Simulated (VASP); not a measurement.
Here is a VASP 6.6.1 calculation.

INCAR

```
PREC = Accurate
ENCUT = 520
EDIFF = 1E-6
ISMEAR = 0
SIGMA = 0.02
LREAL = False
LASPH = True
NELM = 100
ALGO = Normal
ISIF = 2
LWAVE = False
LCHARG = False
GGA = CA
NBANDS = 25
```

KPOINTS

```
regular mesh
0
Gamma
  2 2 4
```

File POSCAR:

```
SiO2
1.0
   -2.3885848797      2.4146137571      3.7697606263
    2.3704856368     -2.3478870885      3.7159729780
    2.4211115729      2.3804137817     -3.7274496093
Si O
2 4
Direct
   -0.0307515946     -0.0022305666     -0.0007496808
    0.7266070421      0.2897720004      0.5390523173
    0.9500067252      0.6383290985      0.8484468233
    0.3664321211      0.2330867362      0.3625046623
    0.7375185214      0.1218099156      0.1393711296
    0.8822663358      0.0196771364      0.6449320950
```

Potentials or basis: VASP PAW LDA potentials, release 64 (Si, O).

Run with:

```sh
$ cat potpaw_LDA.64/Si/POTCAR potpaw_LDA.64/O/POTCAR > POTCAR
$ mpirun -np 1 vasp_std > vasp.out
```

(1) Estimate the largest force.

(2) Predict the band gap on the k mesh.

(3) What does it give for the pressure?

Results:

(1) 8.171 eV/Å.

(2) 5.42 eV, direct.

(3) 5.6 GPa.

Caveat: the k points lie up to 0.78 Å⁻¹ apart; forces of over 1 eV/Å act on the atoms, so gaps and moduli don't describe the material at rest.

Run time: the LDA single point behind this (6 atoms in its input) took 24 s (wall time) on one MPI rank of Intel Xeon Platinum 8488C (Sapphire Rapids). The host was shared with other jobs.
